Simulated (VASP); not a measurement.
A run of VASP 6.6.1 is set up as follows.

POSCAR

```
BeCrF6
1.0
    0.0000000000      5.3059620000      0.0000000000
    5.3059620000      0.0000000000      0.0000000000
    2.6529810000      2.6529810000     -4.0478050000
Be Cr F
1 1 6
Direct
    0.0000000000      0.0000000000      0.0000000000
    0.5000000000      0.5000000000      0.0000000000
    0.2440000000      0.2440000000      0.0000000000
    0.2440000000      0.7560000000      0.0000000000
    0.7560000000      0.7560000000      0.0000000000
    0.7560000000      0.2440000000      0.0000000000
    0.2160000000      0.2160000000      0.5680000000
    0.7840000000      0.7840000000      0.4320000000
```

The input INCAR.step1:

```
SYSTEM = BeCrF6
ALGO = Normal ; EDIFF = 1E-4
ENCUT = 520 ; GGA = PE
ISMEAR = 1 ; LASPH = .TRUE.
LCHARG = .FALSE. ; LDAU = .TRUE.
LDAUJ = 0 0 0 ; LDAUL = -1 2 -1
LDAUTYPE = 2 ; LDAUU = 0 5.27 0
LMAXMIX = 4 ; LREAL = .FALSE.
LWAVE = .TRUE. ; NBANDS = 38
NELM = 150 ; PREC = Accurate
SIGMA = 0.0298
```

Contents of INCAR.step2:

```
SYSTEM = BeCrF6
ALGO = Normal ; EDIFF = 1E-6
ENCUT = 520 ; ISIF = 2
ISMEAR = 1 ; ISTART = 1
LASPH = .TRUE. ; LCHARG = .FALSE.
LDAU = .TRUE. ; LDAUJ = 0 0 0
LDAUL = -1 2 -1 ; LDAUPRINT = 1
LDAUTYPE = 2 ; LDAUU = 0 5.27 0
LMAXMIX = 4 ; LMIXTAU = .TRUE.
LREAL = .FALSE. ; LWAVE = .FALSE.
METAGGA = R2SCAN ; NBANDS = 38
NELM = 150 ; PREC = Accurate
SIGMA = 0.0298
```

File KPOINTS:

```
k-points
0
G
  6 6 6
  0 0 0
```

Potentials or basis: VASP PAW PBE potentials, release 64 (Be, Cr_pv, F).

Run with:

```console
$ cat potpaw_PBE.64/Be/POTCAR potpaw_PBE.64/Cr_pv/POTCAR potpaw_PBE.64/F/POTCAR > POTCAR
$ cp INCAR.step1 INCAR
$ mpirun -np 1 vasp_std > vasp.out
$ cp INCAR.step2 INCAR
$ mpirun -np 1 vasp_std > vasp.out
```

Q: What does it give for the largest force?

A: 1.369 eV/Å.

Q: Estimate the pressure.

A: -15.3 GPa.

Q: Estimate the band gap on the k mesh.

A: Zero (bands 28 and 29 overlap by 0.37 eV).

Forces on the atoms (eV/Å):
```
Be   0.000  0.000  0.000
Cr   0.000  0.000  0.000
F    0.968  0.968  0.000
F   -0.968  0.968  0.000
F   -0.968 -0.968  0.000
F    0.968 -0.968  0.000
F    0.000  0.000  0.796
F    0.000  0.000 -0.796
```

Caveat: the stress differs along the axes, from -20 to -13 GPa; the PAW data sets were made with another functional, which shifts forces and pressure a little; the run has no spin polarisation; U without spin polarisation on a metal has little footing. Spin polarisation is off, so any magnetic state and its effect on volume and gap are missing.

The r2SCAN+U single point behind this (8 atoms in its input) took 8.7 min of wall time on one MPI rank of Intel Xeon 8481C. The host was shared, so the time is rough.
